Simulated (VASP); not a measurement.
# SiS2 (Ibam) in VASP: single point with HSE06

Aim: the single point of SiS2 with HSE06.

All numbers are computed with VASP 6.6.1; they aren't measurements. Logs are shortened: lines on timing, memory, paths and dates and some standing lists are left out, and cuts for length are marked.

## Step 1: The cell of the first run

The structure is orthorhombic, space group Ibam (No. 72). Conventional cell: a = 5.487 Å, b = 9.636 Å, c = 5.523 Å, α = 90.00°, β = 90.00°, γ = 90.00°. Si (site symmetry 222) has 4 S at 2.13 Å and 2 Si at 2.76 Å within 2.8 Å. S (site symmetry m) has 2 Si at 2.13 Å within 2.8 Å.

## Step 2: Single point, HSE06

The input, POSCAR:

```
SiS2
1.0
   -2.7433908125      4.8180676592      2.7616510799
    2.7433908125     -4.8180676592      2.7616510799
    2.7433908125      4.8180676592     -2.7616510799
Si S
2 4
Direct
    0.7500000000      0.7500000000      0.0000000000
    0.2500000000      0.2500000000      0.0000000000
    0.1177775565      0.2122162993      0.3299938558
    0.8822224435      0.7877837007      0.6700061442
    0.6177775565      0.2877837007      0.9055612572
    0.3822224435      0.7122162993      0.0944387428
```

The input, INCAR.step1:

```
SYSTEM = SiS2
PREC = Accurate
ENCUT = 400
EDIFF = 1E-5
ISMEAR = 0
SIGMA = 0.01
LREAL = .False.
LASPH = .True.
NELM = 120
ALGO = Normal
ISIF = 2
LWAVE = .True.
NBANDS = 25
GGA = PE
GGA_COMPAT = .False.
KPAR = 4
```

The input, INCAR.step2:

```
SYSTEM = SiS2
PREC = Accurate
ENCUT = 400
EDIFF = 1E-6
ISMEAR = 0
SIGMA = 0.01
LREAL = .False.
LASPH = .True.
NELM = 120
ALGO = Normal
ISIF = 2
LWAVE = .False.
LCHARG = .True.
GGA = PE
LHFCALC = .True.
HFSCREEN = 0.2079
PRECFOCK = Normal
LVHAR = .True.
NBANDS = 25
ISTART = 1
GGA_COMPAT = .False.
KPAR = 4
```

The input, KPOINTS:

```
regular mesh
0
Gamma
  4 4 4
  0 0 0
```

Potentials or basis: VASP PAW PBE potentials, release 64 (Si, S).

Command:

```
$ cat potpaw_PBE.64/Si/POTCAR potpaw_PBE.64/S/POTCAR > POTCAR
$ cp INCAR.step1 INCAR
$ mpirun -np 4 vasp_std > vasp.out
$ cp INCAR.step2 INCAR
$ mpirun -np 4 vasp_std > vasp.out
```

OUTCAR:

```text
SYSTEM = SiS2
   PREC = Accurate
   ENCUT = 400
   EDIFF = 1E-6
   ISMEAR = 0
   LREAL = .False.
   LASPH = .True.
   NELM = 120
   ISIF = 2
   GGA = PE
   LHFCALC = .True.
   HFSCREEN = 0.2079
   PRECFOCK = Normal
   ISTART = 1

 ion  position               nearest neighbor table
   1  0.750  0.750  0.000-   4 2.13   3 2.13   5 2.13   6 2.13   2 2.76   2 2.76
   2  0.250  0.250  0.000-   3 2.13   4 2.13   5 2.13   6 2.13   1 2.76   1 2.76
   3  0.118  0.212  0.330-   2 2.13   1 2.13
   4  0.882  0.788  0.670-   1 2.13   2 2.13
   5  0.618  0.288  0.906-   1 2.13   2 2.13
   6  0.382  0.712  0.094-   1 2.13   2 2.13

  LATTYP: Found a body centered orthorhombic cell.
 ALAT       =     5.4867816250
 B/A-ratio  =     1.0066560941
 C/A-ratio  =     1.7562454599

  Lattice vectors:

 A1 = (  -2.7433908125,   4.8180676592,  -2.7616510799)
 A2 = (   2.7433908125,   4.8180676592,   2.7616510799)
 A3 = (   2.7433908125,  -4.8180676592,  -2.7616510799)

Analysis of symmetry for initial positions (statically):
=====================================================================
 Subroutine PRICEL returns:
 Original cell was already a primitive cell.

 Routine SETGRP: Setting up the symmetry group for a
 body centered orthorhombic supercell.

 Subroutine GETGRP returns: Found  8 space group operations
 (whereof  4 operations were pure point group operations)
 out of a pool of  8 trial point group operations.

The static configuration has the point symmetry C_2h.
 The point group associated with its full space group is D_2h.

Analysis of symmetry for dynamics (positions and initial velocities):
=====================================================================
 Subroutine PRICEL returns:
 Original cell was already a primitive cell.

 Routine SETGRP: Setting up the symmetry group for a
 body centered orthorhombic supercell.

 Subroutine GETGRP returns: Found  8 space group operations
 (whereof  4 operations were pure point group operations)
 out of a pool of  8 trial point group operations.

The dynamic configuration has the point symmetry C_2h.
 The point group associated with its full space group is D_2h.

 Subroutine INISYM returns: Found  8 space group operations
 (whereof  4 operations are pure point group operations),
 and found     1 'primitive' translations

----------------------------------------------------------------------------------------

                                     Primitive cell

  volume of cell :     146.0123

  direct lattice vectors                    reciprocal lattice vectors
    -2.743390812  4.818067659  2.761651080     0.000000000  0.103776044  0.181051112
     2.743390812 -4.818067659  2.761651080     0.182256206  0.000000000  0.181051112
     2.743390812  4.818067659 -2.761651080     0.182256206  0.103776044  0.000000000

  length of vectors
     6.194084743  6.194084743  6.194084743     0.208683906  0.256898481  0.209730283

  position of ions in fractional coordinates (direct lattice)
     0.750000000  0.750000000  0.000000000
     0.250000000  0.250000000  0.000000000
     0.117777557  0.212216299  0.329993856
     0.882222443  0.787783701  0.670006144
     0.617777557  0.287783701  0.905561257
     0.382222443  0.712216299  0.094438743

  ion indices of the primitive-cell ions
   primitive index   ion index
                 1           1
                 2           2
                 3           3
                 4           4
                 5           5
                 6           6

----------------------------------------------------------------------------------------

 KPOINTS: regular mesh

Automatic generation of k-mesh.
 Grid dimensions read from file:
 generate k-points for:    4    4    4

 Generating k-lattice:

  Cartesian coordinates                     Fractional coordinates (reciprocal lattice)
     0.000000000  0.025944011  0.045262778     0.250000000 -0.000000000  0.000000000
     0.045564051  0.000000000  0.045262778     0.000000000  0.250000000 -0.000000000
     0.045564051  0.025944011  0.000000000     0.000000000 -0.000000000  0.250000000

  Length of vectors
     0.052170976  0.064224620  0.052432571

  Shift w.r.t. Gamma in fractional coordinates (k-lattice)
     0.000000000  0.000000000  0.000000000

 Subroutine IBZKPT returns following result:
 ===========================================

 Found     18 irreducible k-points:

 Following reciprocal coordinates:
            Coordinates               Weight
  0.000000  0.000000  0.000000      1.000000
  0.250000  0.000000  0.000000      4.000000
  0.500000  0.000000  0.000000      2.000000
  0.000000  0.250000 -0.000000      4.000000
  0.250000  0.250000  0.000000      8.000000
  0.500000  0.250000 -0.000000      8.000000
[... 10 lines left out ...]
 -0.250000 -0.250000  0.250000      2.000000
  0.500000  0.500000  0.500000      1.000000
   k-points           NKPTS =     18   k-points in BZ     NKDIM =     64   number of bands    NBANDS=     25
   number of dos      NEDOS =    301   number of ions     NIONS =      6
   total plane-waves  NPLWV =  64000
   dimension x,y,z NGX =    40 NGY =   40 NGZ =   40
   dimension x,y,z NGXF=    80 NGYF=   80 NGZF=   80
   ions per type =               2   4
   NGX,Y,Z   is equivalent  to a cutoff of  10.74, 10.74, 10.74 a.u.
   NGXF,Y,Z  is equivalent  to a cutoff of  21.47, 21.47, 21.47 a.u.
 SYSTEM =  SiS2
   PREC   = accura    normal or accurate (medium, high low for compatibility)
   ISTART =      1    job   : 0-new  1-cont  2-samecut
   ICHARG =      0    charge: 1-file 2-atom 10-const
   ISPIN  =      1    spin polarized calculation?
   LNONCOLLINEAR =      F non collinear calculations
   LSORBIT =      F    spin-orbit coupling
   LASPH  =      T    aspherical Exc in radial PAW
   ENCUT  =  400.0 eV  29.40 Ry    5.42 a.u.  10.10 10.10 10.10*2*pi/ulx,y,z
   NELM   =    120;   NELMIN=  2; NELMDL=  0     # of ELM steps
   EDIFF  = 0.1E-05   stopping-criterion for ELM
   LREAL  =      F    real-space projection
   EDIFFG = 0.1E-04   stopping-criterion for IOM
   NSW    =      0    number of steps for IOM
   IBRION =     -1    ionic relax: 0-MD 1-quasi-New 2-CG
   NFREE  =      0    steps in history (QN), initial steepest desc. (CG)
   ISIF   =      2    stress and relaxation
   ISYM   =      3    0-nonsym 1-usesym 2-fastsym
   POTIM  = 0.5000    time-step for ionic-motion
   TEBEG  =    0.0;   TEEND  =   0.0 temperature during run
   PSTRESS=    0.0 pullay stress
   NELECT =      32.0000    total number of electrons
   NUPDOWN=      -1.0000    fix difference up-down
   EMIN   =  10.00;   EMAX   =-10.00  energy-range for DOS
   EFERMI =   0.00;   METHOD = LEGACY
   ISMEAR =     0;   SIGMA  =   0.01  broadening in eV -4-tet -1-fermi 0-gaus
   EFERMI_NEDOS =   21; number of points for ismear=-14 and -15
   IALGO  =     38    algorithm
   IMIX   =      1    mixing-type and parameters
     AMIX     =   0.40;   BMIX     =  1.00
     AMIX_MAG =   1.60;   BMIX_MAG =  1.00
  volume/ion in A,a.u.               =      24.34       164.22
  Fermi-wavevector in a.u.,A,eV,Ry     =   0.987025  1.865208 13.255058  0.974219
  Thomas-Fermi vector in A             =   2.118449
   LORBIT       =      0    0 simple, 1 ext, 2 COOP (PROOUT), +10 PAW based schemes
   GGA     = PE    functional components
   LHFCALC =     T    Hartree Fock is set to
   PRECFOCK=normal    Normal, Fast or Accurate (Low or Medium for compatibility)
   ENCUT4O =  -1.0   cutoff for four orbital integrals eV
   NKREDX  =     1    reduce k-point grid by
   NKREDY  =     1    reduce k-point grid by
   NKREDZ  =     1    reduce k-point grid by
   AEXX    =    0.2500 exact exchange contribution
   HFSCREEN=    0.2079 screening length (either q_TF or 0.3 A-1)
   HFSCREENC=   0.2079 screening length for correlation (either q_TF or 0.3 A-1)
   ENCUTFOCK=  -1.0 apply spherical cutoff to Coloumb kernel
   IVDW    =     0    specifies the selected vdW correction
   LEPSILON=     F    determine dielectric tensor
   LRPA    =     F    only Hartree local field effects (RPA)
 non-spin polarized calculation
 Gauss-broadening in eV      SIGMA  =   0.01
  energy-cutoff  :      400.00
  volume of cell :      146.01
 maximum number of plane-waves:      2668
  NGX = 32; NGY = 32; NGZ = 32

 number of electron      32.0000008 magnetization

 Free energy of the ion-electron system (eV)
  ---------------------------------------------------
  ext. energy  EPLUGINS =         0.00000000
  ---------------------------------------------------
  free energy    TOTEN  =       -37.85630330 eV

  energy without entropy =      -37.85630330  energy(sigma->0) =      -37.85630330

 E-fermi :   1.6709     XC(G=0):  -6.9516

 val. band max:        1.5588172073   @ k =  -0.2500   0.2500   0.2500
 cond. band min:       5.4573786651   @ k =   0.5000   0.5000   0.5000
 fundamental gap:      3.8985614578
 Fermi energy:         1.6708711307

 k-point     1 :       0.0000    0.0000    0.0000
  band No.  band energies     occupation
      1     -14.4690      2.00000
      2     -12.1428      2.00000
      3     -11.5509      2.00000
      4     -11.4015      2.00000
      5      -6.5816      2.00000
      6      -4.9403      2.00000
[... 17 lines left out ...]
     24       9.7353      0.00000
     25      10.2777      0.00000

 k-point     2 :       0.2500    0.0000    0.0000
  band No.  band energies     occupation
      1     -14.2096      2.00000
      2     -12.6076      2.00000
      3     -11.5704      2.00000
      4     -11.4654      2.00000
      5      -6.0225      2.00000
      6      -4.8313      2.00000
[... 17 lines left out ...]
     24       9.5711      0.00000
     25       9.9362      0.00000

 k-point     3 :       0.5000    0.0000    0.0000
  band No.  band energies     occupation
      1     -13.5002      2.00000
      2     -13.5002      2.00000
      3     -11.5584      2.00000
      4     -11.5584      2.00000
      5      -5.0508      2.00000
      6      -5.0508      2.00000
[... 17 lines left out ...]
     24       9.0431      0.00000
     25      10.5451      0.00000

 k-point     4 :       0.0000    0.2500   -0.0000
  band No.  band energies     occupation
      1     -14.1766      2.00000
      2     -12.5910      2.00000
      3     -11.6355      2.00000
      4     -11.4753      2.00000
      5      -6.0387      2.00000
      6      -4.8121      2.00000
[... 17 lines left out ...]
     24       9.4459      0.00000
     25       9.7814      0.00000

 k-point     5 :       0.2500    0.2500    0.0000
  band No.  band energies     occupation
      1     -13.5083      2.00000
      2     -13.4312      2.00000
      3     -11.6451      2.00000
      4     -11.5535      2.00000
      5      -5.1330      2.00000
      6      -5.0720      2.00000
[... 17 lines left out ...]
     24       9.0902      0.00000
     25      10.5989      0.00000

 k-point     6 :       0.5000    0.2500   -0.0000
  band No.  band energies     occupation
      1     -14.1140      2.00000
      2     -12.6238      2.00000
      3     -11.6669      2.00000
      4     -11.5555      2.00000
      5      -6.0287      2.00000
      6      -4.6611      2.00000
[... 17 lines left out ...]
     24       9.6368      0.00000
     25      10.1106      0.00000
[... 225 lines left out ...]
 k-point    15 :       0.2500   -0.2500    0.2500
  band No.  band energies     occupation
      1     -14.3810      2.00000
      2     -12.1655      2.00000
      3     -11.6051      2.00000
      4     -11.5627      2.00000
      5      -6.6681      2.00000
      6      -4.6750      2.00000
[... 17 lines left out ...]
     24       9.3126      0.00000
     25       9.9480      0.00000

 k-point    16 :       0.5000   -0.2500    0.2500
  band No.  band energies     occupation
      1     -14.0833      2.00000
      2     -12.6741      2.00000
      3     -11.7105      2.00000
      4     -11.5442      2.00000
      5      -5.9999      2.00000
      6      -4.6172      2.00000
[... 17 lines left out ...]
     24       9.1223      0.00000
     25      10.0604      0.00000

 k-point    17 :      -0.2500   -0.2500    0.2500
  band No.  band energies     occupation
      1     -13.5719      2.00000
      2     -13.4207      2.00000
      3     -11.6581      2.00000
      4     -11.4674      2.00000
      5      -5.1163      2.00000
      6      -4.9452      2.00000
[... 17 lines left out ...]
     24       9.1206      0.00000
     25      11.0666      0.00000

 k-point    18 :       0.5000    0.5000    0.5000
  band No.  band energies     occupation
      1     -14.2822      2.00000
      2     -12.1877      2.00000
      3     -11.8125      2.00000
      4     -11.5748      2.00000
      5      -6.7479      2.00000
      6      -4.3967      2.00000
[... 17 lines left out ...]
     24       9.2276      0.00000
     25       9.3514      0.00000

------------------------ aborting loop because EDIFF is reached ----------------------------------------

  FORCE on cell =-STRESS in cart. coord.  units (eV):
  Direction    XX          YY          ZZ          XY          YZ          ZX
  --------------------------------------------------------------------------------------
  -------------------------------------------------------------------------------------
  Total        0.2400925      0.3415143      0.0889715      0.0000000      0.0000000      0.0000000
  in kB        2.6345102      3.7474009      0.9762745      0.0000000      0.0000000      0.0000000
  external PRESSURE =       2.4527285 kB  Pullay stress =       0.0000000 kB

 VOLUME and BASIS-vectors are now :
 -----------------------------------------------------------------------------
  energy-cutoff  :      400.00
  volume of cell :      146.01
      direct lattice vectors                 reciprocal lattice vectors
    -2.743390812  4.818067659  2.761651080     0.000000000  0.103776044  0.181051112
     2.743390812 -4.818067659  2.761651080     0.182256206  0.000000000  0.181051112
     2.743390812  4.818067659 -2.761651080     0.182256206  0.103776044  0.000000000

 POSITION                                       TOTAL-FORCE (eV/Angst)
 -----------------------------------------------------------------------------------
      0.00000      0.00000      4.14248        -0.000000     -0.000000     -0.000000
      0.00000      0.00000      1.38083        -0.000000     -0.000000     -0.000000
      1.16438      1.13492      0.00000        -0.224122     -0.211688      0.000000
      1.57901      3.68315      2.76165         0.224122      0.211688     -0.000000
      1.57901      5.95299      0.00000         0.224122     -0.211688     -0.000000
      1.16438     -1.13492      2.76165        -0.224122      0.211688     -0.000000
 -----------------------------------------------------------------------------------
    total drift:                                0.000002      0.000003      0.000001

  FREE ENERGIE OF THE ION-ELECTRON SYSTEM (eV)
  ---------------------------------------------------
  free  energy   TOTEN  =       -37.8563032978 eV

  energy  without entropy=      -37.8563032978  energy(sigma->0) =      -37.85630330
```

Run time: 47 min. Hardware: 4 MPI ranks of Oxide Virtual Turin-like, shared host; peak memory 0.35 GiB.

Results:

| Property | Result |
| --- | --- |
| Free energy | -37.8563 eV |
| Pressure | 0.2 GPa |
| Largest force | 0.308 eV/Å |
| Band gap on the k mesh | 3.90 eV (least direct gap 4.23 eV) |

Forces on the atoms (eV/Å):
```
Si   0.000  0.000  0.000
Si   0.000  0.000  0.000
S   -0.224 -0.212  0.000
S    0.224  0.212  0.000
S    0.224 -0.212  0.000
S   -0.224  0.212  0.000
```

Stress tensor (GPa, compression positive):
```
0.26 0.00 0.00
0.00 0.37 0.00
0.00 0.00 0.10
```

Caveat: the PAW data sets were made with another functional, which shifts forces and pressure a little. A k mesh can miss the band edges.
